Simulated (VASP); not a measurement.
The system is Os.

```
Os
1.0
    -1.51798    1.51798    1.51798
     1.51798   -1.51798    1.51798
     1.51798    1.51798   -1.51798
Os
1
Direct
  0.00000 0.00000 0.00000
```

This isn't the form of Os at room conditions, which is hcp.

* Program: VASP 6.6.1
* Task: relaxation of cell and atoms
* Functional: r2SCAN
* Potentials or basis: VASP PAW PBE potentials, release 64 (Os)
* Cutoff: 600 eV
* k mesh: 14 × 14 × 14
* Occupations: fermi-dirac, width 0.1 eV
* Spin: no spin polarisation

At the start: pressure 16.2 GPa; volume 13.99 Å³/atom.

How do energy, volume and symmetry change on relaxing?

Over 4 steps the energy falls by 26.3 meV/atom and the volume is 14.54 Å³/atom (+3.9 %); space group Im-3m (No. 229, to 0.1 Å) before and after.

The path:
| step | energy change (eV) | largest force (eV/Å) | pressure (GPa) | volume (Å³) |
| --- | --- | --- | --- | --- |
| 1 | 0.0000 | 0.0000 | 16.17 | 13.99 |
| 2 | 0.3575 | 0.0000 | -41.66 | 17.05 |
| 3 | -0.0262 | 0.0000 | -1.10 | 14.58 |
| 4 | -0.0263 | 0.0000 | -0.08 | 14.54 |

Final structure:
```yaml
crystal:
  lattice:
    - [-1.53750, 1.53750, 1.53750]
    - [1.53750, -1.53750, 1.53750]
    - [1.53750, 1.53750, -1.53750]
  atoms:
    - { symbol: Os, position: [0.00000, 0.00000, 0.00000] }
```

Caveat: the PAW data sets were made with another functional, which shifts forces and pressure a little.

Cost: the r2SCAN cell relaxation behind this took 2.5 min of wall time on one MPI rank of Intel Xeon (Emerald Rapids). The command was `mpirun -np 1 vasp_std > vasp.out`. The host was shared with other jobs, which can slow a run.
